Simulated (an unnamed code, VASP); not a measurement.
# Co: VASP beside the unnamed code

Contents of INCAR:

```
SYSTEM = Co
PREC = Accurate
ENCUT = 690
EDIFF = 1E-6
ISMEAR = -1
SIGMA = 0.05
LREAL = .False.
LASPH = .True.
NELM = 200
ALGO = Normal
ISIF = 2
LWAVE = .False.
LCHARG = .False.
ISPIN = 2
MAGMOM = 2 2 2 2
LORBIT = 11
LMAXMIX = 4
NBANDS = 46
GGA_COMPAT = .False.
```

The input KPOINTS:

```
Automatic mesh
0
Gamma
  12 12 4
  0 0 0
```

The input POSCAR:

```
Co
1.0
    2.4705617809      0.0000000000      0.0000000000
   -1.2352808905      2.1395692639      0.0000000000
    0.0000000000      0.0000000000      8.0882338000
Co
4
Direct
    0.6666666667      0.3333333333      0.7500000000
    0.0000000000      0.0000000000      0.5000000000
    0.3333333333      0.6666666667      0.2500000000
    0.0000000000      0.0000000000      0.0000000000
```

The input input.yaml:

```yaml
crystal:
  lattice:
    - [2.4705617809, 0.0, 0.0]
    - [-1.2352808905, 2.1395692639, 0.0]
    - [0.0, 0.0, 8.0882338]
  atoms:
    - { symbol: Co, position: [0.6666666667, 0.3333333333, 0.75], spin: 2.0 }
    - { symbol: Co, position: [0.0, 0.0, 0.5], spin: 2.0 }
    - { symbol: Co, position: [0.3333333333, 0.6666666667, 0.25], spin: 2.0 }
    - { symbol: Co, position: [0.0, 0.0, 0.0], spin: 2.0 }
hamiltonian:
  xc: lda
  pseudopotentials: { kind: paw }
magnetization:
  spin_polarized: true
kpoints:
  mp_grid: { grid: [12, 12, 4] }
  band_path:
    path:
      - [[0.0, 0.0, 0.0], [0.5, 0.0, 0.0], [0.3333333333, 0.3333333333, 0.0], [0.0, 0.0, 0.0], [0.0, 0.0, 0.5], [0.5, 0.0, 0.5], [0.3333333333, 0.3333333333, 0.5], [0.0, 0.0, 0.5]]
      - [[0.5, 0.0, 0.5], [0.5, 0.0, 0.0]]
      - [[0.3333333333, 0.3333333333, 0.0], [0.3333333333, 0.3333333333, 0.5]]
    npoints: 14
scf:
  occupations: { method: fermi_dirac, width: 0.05 }
  n_extra_bands: 10
output:
  forces: true
  stress: true
  eigenvalues: true
  fatbands: true
  write_density: true
  write_potential: true
  elf: true
  volumetric_format: npy
```

Alike in both runs: functional LDA; k mesh 12 × 12 × 4; occupations fermi-dirac, width 0.05 eV; collinear spin.

|  | VASP | unnamed code |
| --- | --- | --- |
| version | VASP 6.6.1 | unnamed code |
| potentials or method | VASP PAW LDA potentials, release 64 (Co_sv) | unnamed-code PAW |
| plane-wave cutoff (eV) | 690 | 420 |
| valence electrons in the cell | 68 | 68 |
| task | single point | band structure |

|  | VASP | unnamed code | unnamed code less VASP |
| --- | --- | --- | --- |
| gap on the k mesh at the Fermi level (eV) | none | none | - |
| pressure (GPa) | -16.1 | -14.6 | +1.56 |
| traceless stress, the component that is largest in VASP (GPa) | -2.20 | -2.41 | -0.209 |
| net moment per atom (μB) | 1.55 | 1.59 | +0.038 |
| size of the moment on the site where the two differ most (μB) | 1.57 | 1.63 | +0.054 |

LDA's correlation is that of Perdew and Zunger in VASP and of Perdew and Wang (1992) in the unnamed code. Site moments also hang on the region over which each program counts them. A gap of «none» marks a metal or a gap that the smearing closes.

Cost of the runs:

- unnamed code: 22 s of wall time on 2 threads of an Arm Neoverse V1, started by `dft run input.yaml --threads 2 --pin off --max-ram 5632MiB --backend cpu --events-out ev --progress --plain --runs-dir out`.

Each run was timed once on a host shared with other jobs, which can slow it. A time includes anything else that the run computed. The unnamed code was a development build.
